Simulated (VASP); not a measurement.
# CoSi2 in VASP: single point with PBE+D3(BJ)

Aim: the single point of CoSi2 with PBE+D3(BJ).

All numbers are computed with VASP 6.6.1; they aren't measurements. Logs are shortened: lines on timing, memory, paths and dates and some standing lists are left out, and cuts for length are marked.

### Step 1. The cell of the first run

The cell holds a slab with vacuum, 6 atoms: a = 3.952 Å, b = 3.952 Å, c = 28.359 Å, α = 90.00°, β = 90.00°, γ = 120.00°.

### Step 2. Single point, PBE+D3(BJ)

Contents of INCAR:

```
PREC = Accurate
ENCUT = 520
EDIFF = 1E-6
ISMEAR = 1
SIGMA = 0.1
LREAL = False
LASPH = True
NELM = 120
ALGO = Normal
ISIF = 2
LWAVE = False
LCHARG = False
LDIPOL = True
IDIPOL = 3
DIPOL = 0.5 0.5 0.706
GGA = PE
IVDW = 12
NBANDS = 26
GGA_COMPAT = False
NELMDL = -8
```

Contents of KPOINTS:

```
regular mesh
0
Gamma
  12 12 1
```

Contents of POSCAR:

```
CoSi2
1.0
    3.9524619625      0.0000000000      0.0000000000
   -1.9762309813      3.4229324670      0.0000000000
    0.0000000000      0.0000000000     28.3592693546
Si Co
4 2
Direct
    1.0000000000      0.0000000000      0.6338004840
    0.3333333333      0.6666666667      0.6799708745
    0.6666666667      0.3333333333      0.7339042609
    1.0000000000      0.0000000000      0.7798964995
    0.6666666667      0.3333333333      0.6517386892
    0.3333333333      0.6666666667      0.7594816100
```

Potentials or basis: VASP PAW PBE potentials, release 64 (Si, Co).

The run is started by

```console
> cat potpaw_PBE.64/Si/POTCAR potpaw_PBE.64/Co/POTCAR > POTCAR
> mpirun -np 1 vasp_std > vasp.out
```

OUTCAR:

```text
PREC = Accurate
   ENCUT = 520
   EDIFF = 1E-6
   ISMEAR = 1
   LREAL = False
   LASPH = True
   NELM = 120
   ISIF = 2
   GGA = PE
   IVDW = 12
   NELMDL = -8
 IVDW          = 12

 ion  position               nearest neighbor table
   1  0.000  0.000  0.634-   5 2.34   5 2.34   5 2.34   2 2.63   2 2.63   2 2.63
   2  0.333  0.667  0.680-   6 2.25   5 2.42   5 2.42   5 2.42   1 2.63   1 2.63   1 2.63   3 2.75
                             3 2.75   3 2.75
   3  0.667  0.333  0.734-   5 2.33   6 2.39   6 2.39   6 2.39   4 2.63   4 2.63   4 2.63   2 2.75
                             2 2.75   2 2.75
   4  0.000  0.000  0.780-   6 2.35   6 2.35   6 2.35   3 2.63   3 2.63   3 2.63
   5  0.667  0.333  0.652-   3 2.33   1 2.34   1 2.34   1 2.34   2 2.42   2 2.42   2 2.42
   6  0.333  0.667  0.759-   2 2.25   4 2.35   4 2.35   4 2.35   3 2.39   3 2.39   3 2.39

  LATTYP: Found a hexagonal cell.
 ALAT       =     3.9524619625
 C/A-ratio  =     7.1750897602

  Lattice vectors:

 A1 = (   3.9524619625,   0.0000000000,   0.0000000000)
 A2 = (  -1.9762309813,   3.4229324670,   0.0000000000)
 A3 = (   0.0000000000,   0.0000000000,  28.3592693546)

Analysis of symmetry for initial positions (statically):
=====================================================================
 Subroutine PRICEL returns:
 Original cell was already a primitive cell.

 Routine SETGRP: Setting up the symmetry group for a
 hexagonal supercell.

 Subroutine GETGRP returns: Found  6 space group operations
 (whereof  6 operations were pure point group operations)
 out of a pool of 24 trial point group operations.

The static configuration has the point symmetry C_3v.

Analysis of symmetry for dynamics (positions and initial velocities):
=====================================================================
 Subroutine PRICEL returns:
 Original cell was already a primitive cell.

 Routine SETGRP: Setting up the symmetry group for a
 hexagonal supercell.

 Subroutine GETGRP returns: Found  6 space group operations
 (whereof  6 operations were pure point group operations)
 out of a pool of 24 trial point group operations.

The dynamic configuration has the point symmetry C_3v.

 Subroutine INISYM returns: Found  6 space group operations
 (whereof  6 operations are pure point group operations),
 and found     1 'primitive' translations

----------------------------------------------------------------------------------------

                                     Primitive cell

  volume of cell :     383.6728

  direct lattice vectors                    reciprocal lattice vectors
     3.952461963  0.000000000  0.000000000     0.253006862  0.146073580  0.000000000
    -1.976230981  3.422932467  0.000000000     0.000000000  0.292147160  0.000000000
     0.000000000  0.000000000 28.359269355     0.000000000  0.000000000  0.035261839

  length of vectors
     3.952461963  3.952461963 28.359269355     0.292147160  0.292147160  0.035261839

  position of ions in fractional coordinates (direct lattice)
     0.000000000  0.000000000  0.633800484
     0.333333333  0.666666667  0.679970875
     0.666666667  0.333333333  0.733904261
     0.000000000  0.000000000  0.779896499
     0.666666667  0.333333333  0.651738689
     0.333333333  0.666666667  0.759481610

  ion indices of the primitive-cell ions
   primitive index   ion index
                 1           1
                 2           2
                 3           3
                 4           4
                 5           5
                 6           6

----------------------------------------------------------------------------------------

 KPOINTS: regular mesh

Automatic generation of k-mesh.
 Grid dimensions read from file:
 generate k-points for:   12   12    1

 Generating k-lattice:

  Cartesian coordinates                     Fractional coordinates (reciprocal lattice)
     0.021083905  0.012172798  0.000000000     0.083333333  0.000000000  0.000000000
     0.000000000  0.024345597  0.000000000     0.000000000  0.083333333  0.000000000
     0.000000000  0.000000000  0.035261839     0.000000000  0.000000000  1.000000000

  Length of vectors
     0.024345597  0.024345597  0.035261839

  Shift w.r.t. Gamma in fractional coordinates (k-lattice)
     0.000000000  0.000000000  0.000000000

 Subroutine IBZKPT returns following result:
 ===========================================

 Found     19 irreducible k-points:

 Following reciprocal coordinates:
            Coordinates               Weight
  0.000000  0.000000  0.000000      1.000000
  0.083333 -0.000000  0.000000      6.000000
  0.166667 -0.000000  0.000000      6.000000
  0.250000 -0.000000  0.000000      6.000000
  0.333333 -0.000000  0.000000      6.000000
  0.416667  0.000000  0.000000      6.000000
[... 11 lines left out ...]
  0.333333  0.250000  0.000000     12.000000
  0.333333  0.333333  0.000000      2.000000
   k-points           NKPTS =     19   k-points in BZ     NKDIM =     19   number of bands    NBANDS=     26
   number of dos      NEDOS =    301   number of ions     NIONS =      6
   total plane-waves  NPLWV = 194400
   dimension x,y,z NGX =    30 NGY =   30 NGZ =  216
   dimension x,y,z NGXF=    60 NGYF=   60 NGZF=  432
   ions per type =               4   2
   NGX,Y,Z   is equivalent  to a cutoff of  12.62, 12.62, 12.66 a.u.
   NGXF,Y,Z  is equivalent  to a cutoff of  25.24, 25.24, 25.32 a.u.
 SYSTEM =  unknown system
   PREC   = accura    normal or accurate (medium, high low for compatibility)
   ISTART =      0    job   : 0-new  1-cont  2-samecut
   ICHARG =      2    charge: 1-file 2-atom 10-const
   ISPIN  =      1    spin polarized calculation?
   LNONCOLLINEAR =      F non collinear calculations
   LSORBIT =      F    spin-orbit coupling
   LASPH  =      T    aspherical Exc in radial PAW
   ENCUT  =  520.0 eV  38.22 Ry    6.18 a.u.   7.35  7.35 52.73*2*pi/ulx,y,z
   NELM   =    120;   NELMIN=  2; NELMDL= -8     # of ELM steps
   EDIFF  = 0.1E-05   stopping-criterion for ELM
   LREAL  =      F    real-space projection
   EDIFFG = 0.1E-04   stopping-criterion for IOM
   NSW    =      0    number of steps for IOM
   IBRION =     -1    ionic relax: 0-MD 1-quasi-New 2-CG
   NFREE  =      0    steps in history (QN), initial steepest desc. (CG)
   ISIF   =      2    stress and relaxation
   ISYM   =      2    0-nonsym 1-usesym 2-fastsym
   POTIM  = 0.5000    time-step for ionic-motion
   TEBEG  =    0.0;   TEEND  =   0.0 temperature during run
   PSTRESS=    0.0 pullay stress
   NELECT =      34.0000    total number of electrons
   NUPDOWN=      -1.0000    fix difference up-down
   EMIN   =  10.00;   EMAX   =-10.00  energy-range for DOS
   EFERMI =   0.00;   METHOD = LEGACY
   ISMEAR =     1;   SIGMA  =   0.10  broadening in eV -4-tet -1-fermi 0-gaus
   EFERMI_NEDOS =   21; number of points for ismear=-14 and -15
   IALGO  =     38    algorithm
   IMIX   =      4    mixing-type and parameters
     AMIX     =   0.40;   BMIX     =  1.00
     AMIX_MAG =   1.60;   BMIX_MAG =  1.00
  volume/ion in A,a.u.               =      63.95       431.53
  Fermi-wavevector in a.u.,A,eV,Ry     =   0.729873  1.379260  7.248027  0.532715
  Thomas-Fermi vector in A             =   1.821703
   LORBIT       =      0    0 simple, 1 ext, 2 COOP (PROOUT), +10 PAW based schemes
   GGA     = PE    functional components
   LHFCALC =     F    Hartree Fock is set to
   AEXX    =    0.0000 exact exchange contribution
   IVDW    =    12    specifies the selected vdW correction
   LEPSILON=     F    determine dielectric tensor
   LRPA    =     F    only Hartree local field effects (RPA)
 non-spin polarized calculation
 Methfessel and Paxton  Order N= 1 SIGMA  =   0.10
  energy-cutoff  :      520.00
  volume of cell :      383.67
 maximum number of plane-waves:     10431
 NGX is ok and might be reduce to    30
   NGX = 15   NGY = 15   NGZ =105

 dipolmoment           0.000000      0.000000      0.002353 electrons x Angstroem

 number of electron      34.0000008 magnetization

 dipolmoment           0.000000      0.000000     -0.001616 electrons x Angstroem

 Free energy of the ion-electron system (eV)
  ---------------------------------------------------
  ext. energy  EPLUGINS =         0.00000000
  ---------------------------------------------------
  free energy    TOTEN  =       -36.03860758 eV

  energy without entropy =      -36.03896390  energy(sigma->0) =      -36.03872635

 E-fermi :  -2.0911     XC(G=0):  -3.0721

 val. band max:       -2.0955188841   @ k =   0.1667  -0.0000   0.0000
 cond. band min:      -2.0867917718   @ k =   0.5000  -0.0000   0.0000
 fundamental gap:      0.0087271123
 Fermi energy:        -2.0910793988

 k-point     1 :       0.0000    0.0000    0.0000
  band No.  band energies     occupation
      1     -14.2260      2.00000
      2     -12.1784      2.00000
      3      -8.4810      2.00000
      4      -5.7490      2.00000
      5      -5.7490      2.00000
      6      -5.5385      2.00000
[... 18 lines left out ...]
     25       1.1905      0.00000
     26       2.0223      0.00000

 k-point     2 :       0.0833   -0.0000    0.0000
  band No.  band energies     occupation
      1     -14.1410      2.00000
      2     -12.0951      2.00000
      3      -8.4521      2.00000
      4      -6.1546      2.00000
      5      -5.7768      2.00000
      6      -5.6666      2.00000
[... 18 lines left out ...]
     25       2.0959      0.00000
     26       2.5057      0.00000

 k-point     3 :       0.1667   -0.0000    0.0000
  band No.  band energies     occupation
      1     -13.8874      2.00000
      2     -11.8485      2.00000
      3      -8.4016      2.00000
      4      -6.8968      2.00000
      5      -6.0152      2.00000
      6      -5.8135      2.00000
[... 427 lines left out ...]
 k-point    18 :       0.3333    0.2500    0.0000
  band No.  band energies     occupation
      1     -11.2846      2.00000
      2     -10.4411      2.00000
      3      -9.6952      2.00000
      4      -9.4061      2.00000
      5      -7.3020      2.00000
      6      -6.4151      2.00000
[... 18 lines left out ...]
     25       3.4102      0.00000
     26       4.1692      0.00000

 k-point    19 :       0.3333    0.3333    0.0000
  band No.  band energies     occupation
      1     -10.6233      2.00000
      2     -10.6220      2.00000
      3     -10.1826      2.00000
      4      -9.3168      2.00000
      5      -7.0611      2.00000
      6      -7.0457      2.00000
[... 18 lines left out ...]
     25       3.6548      0.00000
     26       4.2886      0.00000

------------------------ aborting loop because EDIFF is reached ----------------------------------------

 vacuum level on the upper side and lower side of the slab       (xc-potential included)        -0.018         0.003

 Edisp (eV)   -1.64548

 E8    (eV) :    -0.7299

  FORCE on cell =-STRESS in cart. coord.  units (eV):
  Direction    XX          YY          ZZ          XY          YZ          ZX
  --------------------------------------------------------------------------------------
  -------------------------------------------------------------------------------------
  Total      -8.90091    -8.90091    -0.99598     0.00000     0.00000     0.00000
  in kB     -37.16928   -37.16928    -4.15910     0.00000     0.00000     0.00000
  external pressure =      -26.17 kB  Pullay stress =        0.00 kB

 VOLUME and BASIS-vectors are now :
 -----------------------------------------------------------------------------
  energy-cutoff  :      520.00
  volume of cell :      383.67
      direct lattice vectors                 reciprocal lattice vectors
     3.952461963  0.000000000  0.000000000     0.253006862  0.146073580  0.000000000
    -1.976230981  3.422932467  0.000000000     0.000000000  0.292147160  0.000000000
     0.000000000  0.000000000 28.359269355     0.000000000  0.000000000  0.035261839

 POSITION                                       TOTAL-FORCE (eV/Angst)
 -----------------------------------------------------------------------------------
      0.00000      0.00000     17.97412         0.000000      0.000000      0.008184
     -0.00000      2.28195     19.28348        -0.000000      0.000000     -0.504001
      1.97623      1.14098     20.81299         0.000000      0.000000      0.051856
      0.00000      0.00000     22.11729        -0.000000     -0.000000     -0.140234
      1.97623      1.14098     18.48283        -0.000000      0.000000      0.645344
     -0.00000      2.28195     21.53834         0.000000      0.000000     -0.061149
 -----------------------------------------------------------------------------------
    total drift:                                0.000000     -0.000000     -0.000005

  FREE ENERGIE OF THE ION-ELECTRON SYSTEM (eV)
  ---------------------------------------------------
  free  energy   TOTEN  =       -37.6840924724 eV

  energy  without entropy=      -37.6844487984  energy(sigma->0) =      -37.68421125

 vacuum level on the upper side and lower side of the slab         3.057         3.079
```

Wall time 7 min (1 thread of Intel Xeon (Emerald Rapids), shared host); peak memory 0.53 GiB.

What came out:

```
Free energy                : -37.6841 eV
Largest force              : 0.645 eV/Å
Band gap on the k mesh     : zero (bands 17 and 18 overlap by 1.82 eV)
Dispersion energy per atom : -0.274 eV
```

Forces in eV/Å, atoms in the order of the input:
```
Si   0.000  0.000  0.008
Si   0.000  0.000 -0.504
Si   0.000  0.000  0.052
Si   0.000  0.000 -0.140
Co   0.000  0.000  0.645
Co   0.000  0.000 -0.061
```

Spin polarisation is off, so any magnetic state and its effect on volume and gap are missing.
